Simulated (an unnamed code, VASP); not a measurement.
Given: the input of a run of the unnamed code on Si2W.

input.yaml

```yaml
crystal:
  lattice:
    - [-1.6069, 1.6069, 3.91495]
    - [1.6069, -1.6069, 3.91495]
    - [1.6069, 1.6069, -3.91495]
  atoms:
    - { symbol: W, position: [0.0, 0.0, 0.0] }
    - { symbol: Si, position: [0.6653, 0.6653, 0.0] }
    - { symbol: Si, position: [0.3347, 0.3347, 0.0] }
hamiltonian:
  xc: revpbe
  pseudopotentials: { kind: paw }
kpoints:
  mp_grid: { grid: [12, 12, 12] }
scf:
  occupations: { method: fermi_dirac, width: 0.05 }
output:
  forces: true
  stress: true
  eigenvalues: true
relax:
  f_tol: 0.01
  max_steps: 40
  cell: { stress_tol: 0.05 }
```

Potentials or basis: unnamed-code PAW.

The run is started by

```sh
$ dft run input.yaml --threads 2 --pin off --max-ram 5632MiB --backend cpu --events-out ev --progress --plain --runs-dir out
```

Task: Translate it to VASP 6.6.1. Potentials there: VASP PAW PBE potentials, release 64 (W_sv, Si).

Result: As run (the cutoff follows the program's own potentials):

File INCAR:

```
PREC = Accurate ; ENCUT = 600
EDIFF = 1E-6 ; ISMEAR = -1
SIGMA = 0.05 ; LREAL = False
LASPH = True ; NELM = 80
ALGO = Normal ; ISIF = 3
LWAVE = False ; LCHARG = False
GGA = RE ; IBRION = 2
NSW = 60 ; EDIFFG = -0.01
```

Contents of KPOINTS:

```
Automatic mesh
0
Gamma
  12 12 12
```

File POSCAR:

```
Si2W
1.0
   -1.6069000000      1.6069000000      3.9149500000
    1.6069000000     -1.6069000000      3.9149500000
    1.6069000000      1.6069000000     -3.9149500000
W Si
1 2
Direct
    0.0000000000      0.0000000000      0.0000000000
    0.6653000000      0.6653000000      0.0000000000
    0.3347000000      0.3347000000      0.0000000000
```

Potentials or basis: VASP PAW PBE potentials, release 64 (W_sv, Si).

Launch:

```bash
$ cat potpaw_PBE.64/W_sv/POTCAR potpaw_PBE.64/Si/POTCAR > POTCAR
$ mpirun -np 1 vasp_std > vasp.out
```

Both were run:

|  | VASP | unnamed code | unnamed code less VASP |
| --- | --- | --- | --- |
| gap on the k mesh at the Fermi level, each at its own relaxed structure (eV) | none | none | - |
| relaxed volume (Å³/atom) | 13.78 | 13.80 | +0.012 |
| relaxed length of the cell vector where the two differ most in proportion (Å) | 4.560 | 4.562 | +0.0020 |

VASP's potentials were made for PBE, not for revPBE. A gap of «none» marks a metal or a gap that the smearing closes.

Spin-orbit coupling is off throughout. Noted on the unnamed code's run: the plane-wave basis is chosen anew once the cell has moved, so the energies of steps on either side of that aren't comparable.

Cost of the runs:

- unnamed code: 15 s of wall time on 2 threads of an Arm Neoverse V2, started by `dft run input.yaml --threads 2 --pin off --max-ram 5632MiB --backend cpu --events-out ev --progress --plain --runs-dir out`.

Each time is that of a single run on a shared host, so it is rough. The unnamed code's time covers its whole relaxation, of 5 steps. The unnamed code was a development build. These times show the scale of the cost.
